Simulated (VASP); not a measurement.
# HfTeSe5 (Immm) in VASP: single point with PBE

Aim: the single point of HfTeSe5 with PBE.

Program: VASP 6.6.1. These are calculated values, not measurements. Logs are shortened: lines on timing, memory, paths and dates and some standing lists are left out, and cuts for length are marked.

## Step 1: The cell of the first run

Symmetry: Immm, No. 71, orthorhombic system. The conventional cell has a = 5.059 Å, b = 8.457 Å, c = 10.536 Å, α = 90.00°, β = 90.00°, γ = 90.00°. Within 3.3 Å of Hf (site symmetry mmm) lie 6 Se at 2.53 to 2.68 Å. Te (site symmetry mmm) has 6 Se at 2.68 to 2.97 Å within 3.5 Å. Within 3.5 Å of Se (site symmetry m2m) lie 1 Hf at 2.68 Å and 2 Te at 2.97 Å and 1 Se at 3.09 Å. Within 3.4 Å of Se (site symmetry mm2) lie 1 Hf at 2.58 Å and 1 Te at 2.68 Å. Within 3.3 Å of Se (site symmetry mmm) lie 2 Hf at 2.53 Å.

The cell was generated, and may not be a known phase.

## Step 2: Single point, PBE

INCAR reads:

```
  ALGO = Normal
  EDIFF = 1E-6
  ENCUT = 500
  GGA = PE
  GGA_COMPAT = F
  ISIF = 2
  ISMEAR = 0
  LASPH = T
  LCHARG = F
  LREAL = F
  LWAVE = F
  NBANDS = 32
  NELM = 120
  PREC = Accurate
  SIGMA = 0.15
```

KPOINTS reads:

```
k-points
0
Gamma
  3 3 3
```

POSCAR reads:

```
HfTeSe5
1.0
   -2.5295181776      4.2285415587      5.2678530813
    2.5295181776     -4.2285415587      5.2678530813
    2.5295181776      4.2285415587     -5.2678530813
Hf Te Se
1 1 5
Direct
    0.5000000000      0.5000000000      0.0000000000
    0.0000000000      0.0000000000      0.0000000000
    0.8170716144      0.5000000000      0.3170716144
    0.1829283856      0.5000000000      0.6829283856
    0.2547396994      0.2547396994      0.0000000000
    0.7452603006      0.7452603006      0.0000000000
    0.5000000000      0.0000000000      0.5000000000
```

Potentials or basis: VASP PAW PBE potentials, release 64 (Hf_pv, Te, Se).

Command:

```
> cat potpaw_PBE.64/Hf_pv/POTCAR potpaw_PBE.64/Te/POTCAR potpaw_PBE.64/Se/POTCAR > POTCAR
> mpirun -np 1 vasp_std > vasp.out
```

OUTCAR:

```text
EDIFF = 1E-6
   ENCUT = 500
   GGA = PE
   ISIF = 2
   ISMEAR = 0
   LASPH = T
   LREAL = F
   NELM = 120
   PREC = Accurate

 ion  position               nearest neighbor table
   1  0.500  0.500  0.000-   7 2.53   7 2.53   5 2.58   6 2.58   3 2.68   4 2.68
   2  0.000  0.000  0.000-   5 2.68   6 2.68   4 2.97   3 2.97   4 2.97   3 2.97
   3  0.817  0.500  0.317-   1 2.68   2 2.97   2 2.97
   4  0.183  0.500  0.683-   1 2.68   2 2.97   2 2.97
   5  0.255  0.255  0.000-   1 2.58   2 2.68
   6  0.745  0.745  0.000-   1 2.58   2 2.68
   7  0.500  0.000  0.500-   1 2.53   1 2.53

  LATTYP: Found a body centered orthorhombic cell.
 ALAT       =     5.0590363552
 B/A-ratio  =     1.6716786604
 C/A-ratio  =     2.0825519769

  Lattice vectors:

 A1 = (  -2.5295181776,   4.2285415587,   5.2678530813)
 A2 = (   2.5295181776,  -4.2285415587,   5.2678530813)
 A3 = (   2.5295181776,   4.2285415587,  -5.2678530813)

Analysis of symmetry for initial positions (statically):
=====================================================================
 Subroutine PRICEL returns:
 Original cell was already a primitive cell.

 Routine SETGRP: Setting up the symmetry group for a
 body centered orthorhombic supercell.

 Subroutine GETGRP returns: Found  8 space group operations
 (whereof  8 operations were pure point group operations)
 out of a pool of  8 trial point group operations.

The static configuration has the point symmetry D_2h.

Analysis of symmetry for dynamics (positions and initial velocities):
=====================================================================
 Subroutine PRICEL returns:
 Original cell was already a primitive cell.

 Routine SETGRP: Setting up the symmetry group for a
 body centered orthorhombic supercell.

 Subroutine GETGRP returns: Found  8 space group operations
 (whereof  8 operations were pure point group operations)
 out of a pool of  8 trial point group operations.

The dynamic configuration has the point symmetry D_2h.

 Subroutine INISYM returns: Found  8 space group operations
 (whereof  8 operations are pure point group operations),
 and found     1 'primitive' translations

----------------------------------------------------------------------------------------

                                     Primitive cell

  volume of cell :     225.3835

  direct lattice vectors                    reciprocal lattice vectors
    -2.529518178  4.228541559  5.267853081     0.000000000  0.118244078  0.094915327
     2.529518178 -4.228541559  5.267853081     0.197666103  0.000000000  0.094915327
     2.529518178  4.228541559 -5.267853081     0.197666103  0.118244078  0.000000000

  length of vectors
     7.213133994  7.213133994  7.213133994     0.151626454  0.219273363  0.230333563

  position of ions in fractional coordinates (direct lattice)
     0.500000000  0.500000000  0.000000000
     0.000000000  0.000000000  0.000000000
     0.817071614  0.500000000  0.317071614
     0.182928386  0.500000000  0.682928386
     0.254739699  0.254739699  0.000000000
     0.745260301  0.745260301  0.000000000
     0.500000000  0.000000000  0.500000000

  ion indices of the primitive-cell ions
   primitive index   ion index
                 1           1
                 2           2
                 3           3
                 4           4
                 5           5
                 6           6
                 7           7

----------------------------------------------------------------------------------------

 KPOINTS: k-points

Automatic generation of k-mesh.
 Grid dimensions read from file:
 generate k-points for:    3    3    3

 Generating k-lattice:

  Cartesian coordinates                     Fractional coordinates (reciprocal lattice)
     0.000000000  0.039414693  0.031638442     0.333333333  0.000000000 -0.000000000
     0.065888701  0.000000000  0.031638442     0.000000000  0.333333333  0.000000000
     0.065888701  0.039414693  0.000000000    -0.000000000  0.000000000  0.333333333

  Length of vectors
     0.050542151  0.073091121  0.076777854

  Shift w.r.t. Gamma in fractional coordinates (k-lattice)
     0.000000000  0.000000000  0.000000000

 Subroutine IBZKPT returns following result:
 ===========================================

 Found      8 irreducible k-points:

 Following reciprocal coordinates:
            Coordinates               Weight
  0.000000  0.000000  0.000000      1.000000
  0.333333 -0.000000  0.000000      4.000000
 -0.000000  0.333333  0.000000      4.000000
  0.333333  0.333333  0.000000      8.000000
 -0.333333  0.333333  0.000000      4.000000
 -0.333333  0.333333  0.333333      2.000000
  0.333333 -0.333333  0.333333      2.000000
 -0.333333 -0.333333  0.333333      2.000000
   k-points           NKPTS =      8   k-points in BZ     NKDIM =      8   number of bands    NBANDS=     32
   number of dos      NEDOS =    301   number of ions     NIONS =      7
   total plane-waves  NPLWV = 157464
   dimension x,y,z NGX =    54 NGY =   54 NGZ =   54
   dimension x,y,z NGXF=   108 NGYF=  108 NGZF=  108
   ions per type =               1   1   5
   NGX,Y,Z   is equivalent  to a cutoff of  12.45, 12.45, 12.45 a.u.
   NGXF,Y,Z  is equivalent  to a cutoff of  24.89, 24.89, 24.89 a.u.
 SYSTEM =  unknown system
   PREC   = accura    normal or accurate (medium, high low for compatibility)
   ISTART =      0    job   : 0-new  1-cont  2-samecut
   ICHARG =      2    charge: 1-file 2-atom 10-const
   ISPIN  =      1    spin polarized calculation?
   LNONCOLLINEAR =      F non collinear calculations
   LSORBIT =      F    spin-orbit coupling
   LASPH  =      T    aspherical Exc in radial PAW
   ENCUT  =  500.0 eV  36.75 Ry    6.06 a.u.  13.15 13.15 13.15*2*pi/ulx,y,z
   NELM   =    120;   NELMIN=  2; NELMDL= -5     # of ELM steps
   EDIFF  = 0.1E-05   stopping-criterion for ELM
   LREAL  =      F    real-space projection
   EDIFFG = 0.1E-04   stopping-criterion for IOM
   NSW    =      0    number of steps for IOM
   IBRION =     -1    ionic relax: 0-MD 1-quasi-New 2-CG
   NFREE  =      0    steps in history (QN), initial steepest desc. (CG)
   ISIF   =      2    stress and relaxation
   ISYM   =      2    0-nonsym 1-usesym 2-fastsym
   POTIM  = 0.5000    time-step for ionic-motion
   TEBEG  =    0.0;   TEEND  =   0.0 temperature during run
   PSTRESS=    0.0 pullay stress
   NELECT =      46.0000    total number of electrons
   NUPDOWN=      -1.0000    fix difference up-down
   EMIN   =  10.00;   EMAX   =-10.00  energy-range for DOS
   EFERMI =   0.00;   METHOD = LEGACY
   ISMEAR =     0;   SIGMA  =   0.15  broadening in eV -4-tet -1-fermi 0-gaus
   EFERMI_NEDOS =   21; number of points for ismear=-14 and -15
   IALGO  =     38    algorithm
   IMIX   =      4    mixing-type and parameters
     AMIX     =   0.40;   BMIX     =  1.00
     AMIX_MAG =   1.60;   BMIX_MAG =  1.00
  volume/ion in A,a.u.               =      32.20       217.28
  Fermi-wavevector in a.u.,A,eV,Ry     =   0.963874  1.821457 12.640524  0.929052
  Thomas-Fermi vector in A             =   2.093456
   LORBIT       =      0    0 simple, 1 ext, 2 COOP (PROOUT), +10 PAW based schemes
   GGA     = PE    functional components
   LHFCALC =     F    Hartree Fock is set to
   AEXX    =    0.0000 exact exchange contribution
   IVDW    =     0    specifies the selected vdW correction
   LEPSILON=     F    determine dielectric tensor
   LRPA    =     F    only Hartree local field effects (RPA)
 non-spin polarized calculation
 Gauss-broadening in eV      SIGMA  =   0.15
  energy-cutoff  :      500.00
  volume of cell :      225.38
 maximum number of plane-waves:      5761
 NGX is ok and might be reduce to    54

 number of electron      45.9999999 magnetization

 Free energy of the ion-electron system (eV)
  ---------------------------------------------------
  ext. energy  EPLUGINS =         0.00000000
  ---------------------------------------------------
  free energy    TOTEN  =       -31.40614864 eV

  energy without entropy =      -31.33490574  energy(sigma->0) =      -31.37052719

 E-fermi :   1.5856     XC(G=0):  -8.3109

 val. band max:        1.5764882824   @ k =  -0.0000   0.3333   0.0000
 cond. band min:       1.5895524655   @ k =  -0.3333   0.3333   0.3333
 fundamental gap:      0.0130641832
 Fermi energy:         1.5855506541

 k-point     1 :       0.0000    0.0000    0.0000
  band No.  band energies     occupation
      1     -29.2179      2.00000
      2     -29.1805      2.00000
      3     -29.1346      2.00000
      4     -12.1995      2.00000
      5     -10.8185      2.00000
      6     -10.3218      2.00000
[... 24 lines left out ...]
     31       5.3853      0.00000
     32       6.0350      0.00000

 k-point     2 :       0.3333   -0.0000    0.0000
  band No.  band energies     occupation
      1     -29.2178      2.00000
      2     -29.1805      2.00000
      3     -29.1346      2.00000
      4     -12.0791      2.00000
      5     -11.0536      2.00000
      6     -10.3675      2.00000
[... 24 lines left out ...]
     31       5.4365      0.00000
     32       7.1855      0.00000

 k-point     3 :      -0.0000    0.3333    0.0000
  band No.  band energies     occupation
      1     -29.2234      2.00000
      2     -29.1802      2.00000
      3     -29.1342      2.00000
      4     -11.7181      2.00000
      5     -10.6672      2.00000
      6     -10.5327      2.00000
[... 24 lines left out ...]
     31       6.3005      0.00000
     32       7.6557      0.00000

 k-point     4 :       0.3333    0.3333    0.0000
  band No.  band energies     occupation
      1     -29.2234      2.00000
      2     -29.1802      2.00000
      3     -29.1342      2.00000
      4     -11.6039      2.00000
      5     -10.8369      2.00000
      6     -10.5236      2.00000
[... 94 lines left out ...]
     31       6.3000      0.00000
     32       7.9065      0.00000

 k-point     7 :       0.3333   -0.3333    0.3333
  band No.  band energies     occupation
      1     -29.2178      2.00000
      2     -29.1805      2.00000
      3     -29.1346      2.00000
      4     -12.0252      2.00000
      5     -11.1090      2.00000
      6     -10.3658      2.00000
[... 24 lines left out ...]
     31       5.4171      0.00000
     32       7.2701      0.00000

 k-point     8 :      -0.3333   -0.3333    0.3333
  band No.  band energies     occupation
      1     -29.2178      2.00000
      2     -29.1805      2.00000
      3     -29.1346      2.00000
      4     -12.0601      2.00000
      5     -11.0661      2.00000
      6     -10.3829      2.00000
[... 24 lines left out ...]
     31       5.4027      0.00000
     32       6.1098      0.00000

------------------------ aborting loop because EDIFF is reached ----------------------------------------

  FORCE on cell =-STRESS in cart. coord.  units (eV):
  Direction    XX          YY          ZZ          XY          YZ          ZX
  --------------------------------------------------------------------------------------
  -------------------------------------------------------------------------------------
  Total       -0.0024228     -0.0245658      0.2615416      0.0000000      0.0000000      0.0000000
  in kB       -0.0172226     -0.1746301      1.8592140      0.0000000      0.0000000      0.0000000
  external PRESSURE =       0.5557871 kB  Pullay stress =       0.0000000 kB

 VOLUME and BASIS-vectors are now :
 -----------------------------------------------------------------------------
  energy-cutoff  :      500.00
  volume of cell :      225.38
      direct lattice vectors                 reciprocal lattice vectors
    -2.529518178  4.228541559  5.267853081     0.000000000  0.118244078  0.094915327
     2.529518178 -4.228541559  5.267853081     0.197666103  0.000000000  0.094915327
     2.529518178  4.228541559 -5.267853081     0.197666103  0.118244078  0.000000000

 POSITION                                       TOTAL-FORCE (eV/Angst)
 -----------------------------------------------------------------------------------
      0.00000      0.00000      5.26785        -0.000000     -0.000000      0.000000
      0.00000      0.00000      0.00000        -0.000000     -0.000000      0.000000
     -0.00000      2.68150      5.26785         0.000000      0.050807      0.000000
      2.52952      1.54704      0.00000        -0.000000     -0.050807      0.000000
      0.00000      0.00000      2.68386        -0.000000      0.000000      0.076293
      0.00000      0.00000      7.85184         0.000000     -0.000000     -0.076293
      0.00000      4.22854      0.00000        -0.000000     -0.000000      0.000000
 -----------------------------------------------------------------------------------
    total drift:                                0.000000      0.000000      0.000000

  FREE ENERGIE OF THE ION-ELECTRON SYSTEM (eV)
  ---------------------------------------------------
  free  energy   TOTEN  =       -31.4061486391 eV

  energy  without entropy=      -31.3349057367  energy(sigma->0) =      -31.37052719
```

Wall time 78 s (1 thread of Intel Xeon 8481C, shared host); peak memory 0.41 GiB.

What came out:

| Item | Value |
| --- | --- |
| Free energy | -31.4061 eV |
| Pressure | 0.1 GPa |
| Largest force | 0.076 eV/Å |
| Band gap on the k mesh | zero (bands 23 and 24 overlap by 0.51 eV) |

Forces in eV/Å, atoms in the order of the input:
```
Hf   0.000  0.000  0.000
Te   0.000  0.000  0.000
Se   0.000  0.051  0.000
Se   0.000 -0.051  0.000
Se   0.000  0.000  0.076
Se   0.000  0.000 -0.076
Se   0.000  0.000  0.000
```

Caveat: the k points lie up to 0.46 Å⁻¹ apart, too coarse for converged energies and pressures of a metal; spin-orbit coupling is left out, which moves the levels of the heavy elements.
